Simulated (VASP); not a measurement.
Set up this calculation in VASP 6.6.1, as the native input.

```
Task                   : single point
Functional             : PBEsol
Potentials or basis    : VASP PAW PBE potentials, release 64 (Sr_sv)
Cutoff                 : 520 eV
k mesh                 : 10 × 10 × 10
Occupations            : gaussian, width 0.05 eV
Spin                   : no spin polarisation
Dipole correction      : no
Further INCAR settings : ALGO = Normal; EDIFF = 1e-07; NBANDS = 11
```

The structure of Sr lies in POSCAR:

```
Sr
1.0
    0.1111674690      3.0546715175      2.8281989835
    2.9300264380      0.0971726590      2.8421937935
    3.0535458480      3.1921857375     -0.0263467510
Sr
1
Direct
    0.0000000000      0.0000000000      0.0000000000
```

This cell differs from its parent crystal: strained.

The input as run:

INCAR

```
SYSTEM = Sr
  PREC = Accurate
  ENCUT = 520
  EDIFF = 1E-7
  ISMEAR = 0
  SIGMA = 0.05
  LREAL = .FALSE.
  LASPH = .TRUE.
  NELM = 100
  ALGO = Normal
  ISIF = 2
  LWAVE = .FALSE.
  LCHARG = .FALSE.
  GGA = PS
  NBANDS = 11
```

KPOINTS

```
Automatic mesh
0
G
  10 10 10
  0 0 0
```

Potentials or basis: VASP PAW PBE potentials, release 64 (Sr_sv).

Command:

```bash
$ cat potpaw_PBE.64/Sr_sv/POTCAR > POTCAR
$ mpirun -np 1 vasp_std > vasp.out
```

It gave:

| Property | Result |
| --- | --- |
| Pressure | 0.2 GPa |
| Band gap on the k mesh | zero (bands 5 and 6 overlap by 0.19 eV) |

Caveat: the cell differs from its parent crystal (strained); the PAW data sets were made with another functional, which shifts forces and pressure a little.

Run time: 87 s on 1 thread of Intel(R) Xeon(R) 6975P-C (Granite Rapids), on a shared host, peak memory 0.41 GiB.
